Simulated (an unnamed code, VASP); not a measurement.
## GaN in VASP and in the unnamed code

```
CELL_PARAMETERS angstrom
1.58690 0.91620 2.59139
-1.58690 0.91620 2.59139
0.00000 -1.83239 2.59139
ATOMIC_POSITIONS crystal
Ga 0.04122 0.04122 0.04122
N 0.29122 0.29122 0.29122
```

Alike in both runs: task single point; functional r2SCAN; dispersion rVV10; k mesh 10 × 10 × 10; occupations fermi-dirac, width 0.03 eV; no spin polarisation.

```csv
,VASP,unnamed code
version,VASP 6.6.1,unnamed code
potentials or method,"VASP PAW PBE potentials, release 64 (Ga_d, N_h)","plane waves, PAW"
plane-wave cutoff (eV),1460,500
valence electrons in the cell,18,18
```

VASP gave:

| Item | Value |
| --- | --- |
| gap on the k mesh at the Fermi level (eV) | 2.17 |
| pressure (GPa) | 1.0 |

Q: Which values does the unnamed code return?

A: gap on the k mesh at the Fermi level (eV): 2.17; pressure (GPa): 0.0.

VASP's potentials were made for PBE, not for r2SCAN. The unnamed code's warnings: structure snapped to symmetry.

Run times:

|  | VASP | unnamed code |
| --- | --- | --- |
| wall time | not given | 3.6 s |
| run on | 1 core | 2 threads |
| processor | Intel Xeon Platinum 8559C (Emerald Rapids) | AMD EPYC 7R43 (Zen 3) |
| launch command | `mpirun -np 1 vasp_std > vasp.out` | `dft run input.yaml --threads 2 --pin off --max-ram 2211MiB --backend cpu --events-out ev --progress --plain --runs-dir out` |

Each time is that of a single run on a host shared with other jobs, which can slow it. A time includes anything else that the run computed. The unnamed code was a development build.
